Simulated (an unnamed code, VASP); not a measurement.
## Two plane-wave programs on AlGa3N4

File INCAR:

```
SYSTEM = AlGa3N4
PREC = Accurate ; ENCUT = 520
EDIFF = 1E-6 ; ISMEAR = 0
SIGMA = 0.05 ; LREAL = .False.
LASPH = .True. ; NELM = 60
ALGO = Normal ; ISIF = 2
LWAVE = .False. ; LCHARG = .True.
GGA = CA ; LELF = .True.
LVHAR = .True. ; NBANDS = 41
```

Contents of KPOINTS:

```
Automatic mesh
0
Gamma
  6 6 6
  0 0 0
```

File POSCAR:

```
AlGa3N4
1.0
    4.4716853600      0.0000000000      0.0000000000
    0.0000000000      4.4716853600      0.0000000000
    0.0000000000      0.0000000000      4.4716853600
Al Ga N
1 3 4
Direct
    0.0000000000      0.0000000000      0.0000000000
    0.5000000000      0.5000000000      0.0083860999
    0.5000000000      0.0000000000      0.5000000000
    0.0000000000      0.5000000000      0.5000000000
    0.7557144200      0.7557144200      0.2442855800
    0.7557144200      0.2442855800      0.7557144200
    0.2442855800      0.7557144200      0.7557144200
    0.2442855800      0.2442855800      0.2442855800
```

Input for the unnamed code:

```yaml
crystal:
  lattice:
    - [4.47168536, 0.0, 0.0]
    - [0.0, 4.47168536, 0.0]
    - [0.0, 0.0, 4.47168536]
  atoms:
    - { symbol: Al, position: [0.0, 0.0, 0.0] }
    - { symbol: Ga, position: [0.5, 0.5, 0.0083860999] }
    - { symbol: Ga, position: [0.5, 0.0, 0.5] }
    - { symbol: Ga, position: [0.0, 0.5, 0.5] }
    - { symbol: "N", position: [0.75571442, 0.75571442, 0.24428558] }
    - { symbol: "N", position: [0.75571442, 0.24428558, 0.75571442] }
    - { symbol: "N", position: [0.24428558, 0.75571442, 0.75571442] }
    - { symbol: "N", position: [0.24428558, 0.24428558, 0.24428558] }
basis:
  ecutwfc: 420
kpoints:
  mp_grid: { grid: [6, 6, 6] }
hamiltonian:
  xc: lda
scf:
  occupations: { method: gaussian, width: 0.05 }
output:
  forces: true
  stress: true
  eigenvalues: true
```

Alike in both runs: task single point; functional LDA; k mesh 6 × 6 × 6; occupations gaussian, width 0.05 eV; no spin polarisation.

|  | VASP | unnamed code |
| --- | --- | --- |
| version | VASP 6.6.1 | unnamed code |
| potentials or method | VASP PAW LDA potentials, release 64 (Al, Ga_d, N) | scalar-relativistic, plane waves, PAW |
| plane-wave cutoff (eV) | 520 | 420 |
| valence electrons in the cell | 62 | 62 |

```csv
,VASP,unnamed code,unnamed code less VASP
gap on the k mesh at the Fermi level (eV),2.34,2.33,-0.015
least direct gap on the mesh (eV),2.34,2.33,-0.015
pressure (GPa),-4.8,-5.8,-0.94
"traceless stress, the component that is largest in VASP (GPa)",0.48,0.46,-0.026
rms of the force components (eV/Å),0.164,0.166,+0.0016
```

LDA's correlation is that of Perdew and Zunger in VASP and of Perdew and Wang (1992) in the unnamed code. Atom by atom the forces differ by 0.011 eV/Å (rms over components).

Time and hardware:

|  | unnamed code | VASP |
| --- | --- | --- |
| wall time | 14 s | not given |
| run on | 2 threads | 1 core |
| processor | AMD EPYC 7R43 (Zen 3) | Intel Xeon Platinum 8488C (Sapphire Rapids) |
| launch command | `dft run input.yaml --threads 2 --pin off --max-ram 5120MiB --backend cpu --events-out ev --progress --plain --runs-dir out` | `mpirun -np 1 vasp_std > vasp.out` |

Each time is that of a single run on a host shared with other jobs, which can slow it. A run may also have computed things that aren't shown. The unnamed code was a development build.
